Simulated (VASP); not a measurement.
# Sn2GeO2 (Cmmm) in VASP: single point with PBE

Aim: the single point of Sn2GeO2 with PBE.

Program: VASP 6.6.1. These are calculated values, not measurements. Logs are shortened: lines on timing, memory, paths and dates and some standing lists are left out, and cuts for length are marked.

## 1. The cell of the first run

The structure is orthorhombic, space group Cmmm (No. 65). Conventional cell: a = 6.549 Å, b = 8.227 Å, c = 4.633 Å, α = 90.00°, β = 90.00°, γ = 90.00°. Within 2.7 Å of Sn (site symmetry 2mm) lie 2 O at 2.06 Å. Ge (site symmetry mmm) has 4 Sn at 2.88 Å and 8 O at 3.50 Å within 3.8 Å. Within 2.7 Å of O (site symmetry 2/m) lie 2 Sn at 2.06 Å.

The cell was generated, and may not be a known phase.

## 2. Single point, PBE

File INCAR:

```
SYSTEM = Sn2GeO2
ALGO = Normal
EDIFF = 1E-6
ENCUT = 600
GGA = PE
GGA_COMPAT = .FALSE.
ISIF = 2
ISMEAR = 0
LASPH = .TRUE.
LCHARG = .FALSE.
LREAL = .FALSE.
LWAVE = .FALSE.
NBANDS = 35
NELM = 120
PREC = Accurate
SIGMA = 0.15
```

File KPOINTS:

```
k-points
0
G
  3 3 2
  0 0 0
```

File POSCAR:

```
Sn2GeO2
1.0
    3.2743427715     -4.1133102581      0.0000000000
    3.2743427715      4.1133102581      0.0000000000
    0.0000000000      0.0000000000      4.6329963093
Sn Ge O
2 1 2
Direct
    0.7620476378      0.7620476378      0.0000000000
    0.2379523622      0.2379523622      0.0000000000
    0.5000000000      0.5000000000      0.5000000000
    0.0000000000      0.5000000000      0.0000000000
    0.5000000000      0.0000000000      0.0000000000
```

Potentials or basis: VASP PAW PBE potentials, release 64 (Sn_d, Ge_d, O).

On the command line:

```
cat potpaw_PBE.64/Sn_d/POTCAR potpaw_PBE.64/Ge_d/POTCAR potpaw_PBE.64/O/POTCAR > POTCAR
mpirun -np 1 vasp_std > vasp.out
```

OUTCAR:

```text
SYSTEM = Sn2GeO2
   EDIFF = 1E-6
   ENCUT = 600
   GGA = PE
   ISIF = 2
   ISMEAR = 0
   LASPH = .TRUE.
   LREAL = .FALSE.
   NELM = 120
   PREC = Accurate

 ion  position               nearest neighbor table
   1  0.762  0.762  0.000-   4 2.06   5 2.06   3 2.88   3 2.88   2 3.12   2 3.43
   2  0.238  0.238  0.000-   4 2.06   5 2.06   3 2.88   3 2.88   1 3.12   1 3.43
   3  0.500  0.500  0.500-   1 2.88   2 2.88   1 2.88   2 2.88
   4  0.000  0.500  0.000-   1 2.06   2 2.06
   5  0.500  0.000  0.000-   1 2.06   2 2.06

  LATTYP: Found a base centered orthorhombic cell.
 ALAT       =     6.5486855430
 B/A-ratio  =     1.2562246976
 C/A-ratio  =     0.7074696561

  Lattice vectors:

 A1 = (   3.2743427715,  -4.1133102581,   0.0000000000)
 A2 = (   3.2743427715,   4.1133102581,   0.0000000000)
 A3 = (   0.0000000000,   0.0000000000,   4.6329963093)

Analysis of symmetry for initial positions (statically):
=====================================================================
 Subroutine PRICEL returns:
 Original cell was already a primitive cell.

 Routine SETGRP: Setting up the symmetry group for a
 base centered orthorhombic supercell.

 Subroutine GETGRP returns: Found  8 space group operations
 (whereof  8 operations were pure point group operations)
 out of a pool of  8 trial point group operations.

The static configuration has the point symmetry D_2h.

Analysis of symmetry for dynamics (positions and initial velocities):
=====================================================================
 Subroutine PRICEL returns:
 Original cell was already a primitive cell.

 Routine SETGRP: Setting up the symmetry group for a
 base centered orthorhombic supercell.

 Subroutine GETGRP returns: Found  8 space group operations
 (whereof  8 operations were pure point group operations)
 out of a pool of  8 trial point group operations.

The dynamic configuration has the point symmetry D_2h.

 Subroutine INISYM returns: Found  8 space group operations
 (whereof  8 operations are pure point group operations),
 and found     1 'primitive' translations

----------------------------------------------------------------------------------------
[... 78 lines left out ...]
   LSORBIT =      F    spin-orbit coupling
   LASPH  =      T    aspherical Exc in radial PAW
   ENCUT  =  600.0 eV  44.10 Ry    6.64 a.u.  10.50 10.50  9.25*2*pi/ulx,y,z
   NELM   =    120;   NELMIN=  2; NELMDL= -5     # of ELM steps
   EDIFF  = 0.1E-05   stopping-criterion for ELM
   LREAL  =      F    real-space projection
   EDIFFG = 0.1E-04   stopping-criterion for IOM
   NSW    =      0    number of steps for IOM
   IBRION =     -1    ionic relax: 0-MD 1-quasi-New 2-CG
   NFREE  =      0    steps in history (QN), initial steepest desc. (CG)
   ISIF   =      2    stress and relaxation
   ISYM   =      2    0-nonsym 1-usesym 2-fastsym
   POTIM  = 0.5000    time-step for ionic-motion
   TEBEG  =    0.0;   TEEND  =   0.0 temperature during run
   PSTRESS=    0.0 pullay stress
   NELECT =      54.0000    total number of electrons
   NUPDOWN=      -1.0000    fix difference up-down
   EMIN   =  10.00;   EMAX   =-10.00  energy-range for DOS
   EFERMI =   0.00;   METHOD = LEGACY
   ISMEAR =     0;   SIGMA  =   0.15  broadening in eV -4-tet -1-fermi 0-gaus
   EFERMI_NEDOS =   21; number of points for ismear=-14 and -15
   IALGO  =     38    algorithm
   IMIX   =      4    mixing-type and parameters
     AMIX     =   0.40;   BMIX     =  1.00
     AMIX_MAG =   1.60;   BMIX_MAG =  1.00
  volume/ion in A,a.u.               =      24.96       168.44
  Fermi-wavevector in a.u.,A,eV,Ry     =   1.238236  2.339927 20.860852  1.533229
  Thomas-Fermi vector in A             =   2.372770
   LORBIT       =      0    0 simple, 1 ext, 2 COOP (PROOUT), +10 PAW based schemes
   GGA     = PE    functional components
   LHFCALC =     F    Hartree Fock is set to
   AEXX    =    0.0000 exact exchange contribution
   IVDW    =     0    specifies the selected vdW correction
   LEPSILON=     F    determine dielectric tensor
   LRPA    =     F    only Hartree local field effects (RPA)
 non-spin polarized calculation
 Gauss-broadening in eV      SIGMA  =   0.15
  energy-cutoff  :      600.00
  volume of cell :      124.80
 maximum number of plane-waves:      4202
 NGX is ok and might be reduce to    42

 number of electron      53.9999996 magnetization

 Free energy of the ion-electron system (eV)
  ---------------------------------------------------
  ext. energy  EPLUGINS =         0.00000000
  ---------------------------------------------------
  free energy    TOTEN  =       -22.99669193 eV

  energy without entropy =      -22.98471030  energy(sigma->0) =      -22.99070112

 E-fermi :   3.0780     XC(G=0):  -8.5574

 val. band max:        3.0380164501   @ k =   0.0000   0.0000   0.0000
 cond. band min:       3.0962406650   @ k =   0.0000   0.0000   0.0000
 fundamental gap:      0.0582242150
 Fermi energy:         3.0779724022

 k-point     1 :       0.0000    0.0000    0.0000
  band No.  band energies     occupation
      1     -21.7133      2.00000
      2     -21.6458      2.00000
      3     -21.6172      2.00000
      4     -21.4217      2.00000
      5     -21.4063      2.00000
      6     -18.4033      2.00000
[... 293 lines left out ...]
     34      10.7042      0.00000
     35      10.9998      0.00000

------------------------ aborting loop because EDIFF is reached ----------------------------------------

  FORCE on cell =-STRESS in cart. coord.  units (eV):
  Direction    XX          YY          ZZ          XY          YZ          ZX
  --------------------------------------------------------------------------------------
  -------------------------------------------------------------------------------------
  Total        0.1583164      0.2976864     -0.6398736     -0.0000000      0.0000000      0.0000000
  in kB        2.0324929      3.8217473     -8.2148041     -0.0000000      0.0000000      0.0000000
  external PRESSURE =      -0.7868546 kB  Pullay stress =       0.0000000 kB

 VOLUME and BASIS-vectors are now :
 -----------------------------------------------------------------------------
  energy-cutoff  :      600.00
  volume of cell :      124.80
      direct lattice vectors                 reciprocal lattice vectors
     3.274342772 -4.113310258  0.000000000     0.152702400 -0.121556598  0.000000000
     3.274342772  4.113310258  0.000000000     0.152702400  0.121556598  0.000000000
     0.000000000  0.000000000  4.632996309     0.000000000  0.000000000  0.215843038

 POSITION                                       TOTAL-FORCE (eV/Angst)
 -----------------------------------------------------------------------------------
      4.99041      0.00000      0.00000         0.051856      0.000000     -0.000000
      1.55828      0.00000      0.00000        -0.051856      0.000000      0.000000
      3.27434      0.00000      2.31650         0.000000      0.000000      0.000000
      1.63717      2.05666      0.00000         0.000000      0.000000      0.000000
      1.63717     -2.05666      0.00000         0.000000      0.000000      0.000000
 -----------------------------------------------------------------------------------
    total drift:                                0.000000      0.000000      0.000000

  FREE ENERGIE OF THE ION-ELECTRON SYSTEM (eV)
  ---------------------------------------------------
  free  energy   TOTEN  =       -22.9966919326 eV

  energy  without entropy=      -22.9847103028  energy(sigma->0) =      -22.99070112
```

OSZICAR:

```text
N       E                     dE             d eps       ncg     rms          rms(c)
DAV:   1     0.615457685534E+03    0.61546E+03   -0.29247E+04   645   0.291E+03
DAV:   2     0.102249953339E+03   -0.51321E+03   -0.49580E+03   568   0.759E+02
DAV:   3    -0.192430631200E+02   -0.12149E+03   -0.11931E+03   640   0.242E+02
DAV:   4    -0.282593946664E+02   -0.90163E+01   -0.89626E+01   685   0.743E+01
DAV:   5    -0.284850603009E+02   -0.22567E+00   -0.22550E+00   648   0.123E+01    0.135E+01
DAV:   6    -0.236374862122E+02    0.48476E+01   -0.29108E+01   914   0.469E+01    0.827E+00
DAV:   7    -0.230934019111E+02    0.54408E+00   -0.65849E+00   685   0.125E+01    0.279E+00
DAV:   8    -0.230194315442E+02    0.73970E-01   -0.58040E-01   653   0.427E+00    0.137E+00
DAV:   9    -0.229967776173E+02    0.22654E-01   -0.12321E-01   802   0.216E+00    0.505E-01
DAV:  10    -0.229967715977E+02    0.60196E-05   -0.60610E-02   756   0.161E+00    0.317E-01
DAV:  11    -0.229964505754E+02    0.32102E-03   -0.13378E-02   689   0.653E-01    0.706E-02
DAV:  12    -0.229966533427E+02   -0.20277E-03   -0.17319E-03   678   0.301E-01    0.344E-02
DAV:  13    -0.229966800918E+02   -0.26749E-04   -0.26722E-04   637   0.948E-02    0.141E-02
DAV:  14    -0.229966942363E+02   -0.14145E-04   -0.11185E-04   766   0.660E-02    0.170E-02
DAV:  15    -0.229966916776E+02    0.25587E-05   -0.28447E-05   755   0.317E-02    0.279E-03
DAV:  16    -0.229966919326E+02   -0.25499E-06   -0.24774E-06   502   0.794E-03
   1 F= -.22996692E+02 E0= -.22990701E+02  d E =-.119816E-01
```

Wall time 60 s (1 thread of Intel Xeon 8481C, shared host); peak memory 0.27 GiB.

Results:

```
Free energy            : -22.9967 eV
Pressure               : -0.1 GPa
Largest force          : 0.052 eV/Å
Band gap on the k mesh : zero (bands 27 and 28 overlap by 0.50 eV)
```

Forces on the atoms (eV/Å):
```
Sn   0.052  0.000  0.000
Sn  -0.052  0.000  0.000
Ge   0.000  0.000  0.000
O    0.000  0.000  0.000
O    0.000  0.000  0.000
```

Levels at points of the mesh, in eV from the Fermi level:
```tsv
k point	band 24	band 25	band 26	band 27	band 28	band 29	band 30	band 31
(0.00, 0.00, 0.00)	-1.71	-1.60	-0.19	-0.04	0.02	1.35	2.54	4.49
(0.00, 0.00, 0.50)	-2.35	-1.90	-1.61	-1.54	0.91	2.16	2.18	6.36
```

Caveat: the k points lie up to 0.68 Å⁻¹ apart, too coarse for converged energies and pressures of a metal; spin-orbit coupling is left out, which moves the levels of the heavy elements.

The gap in the log of VASP goes by the Fermi energy; the results here count the filled bands.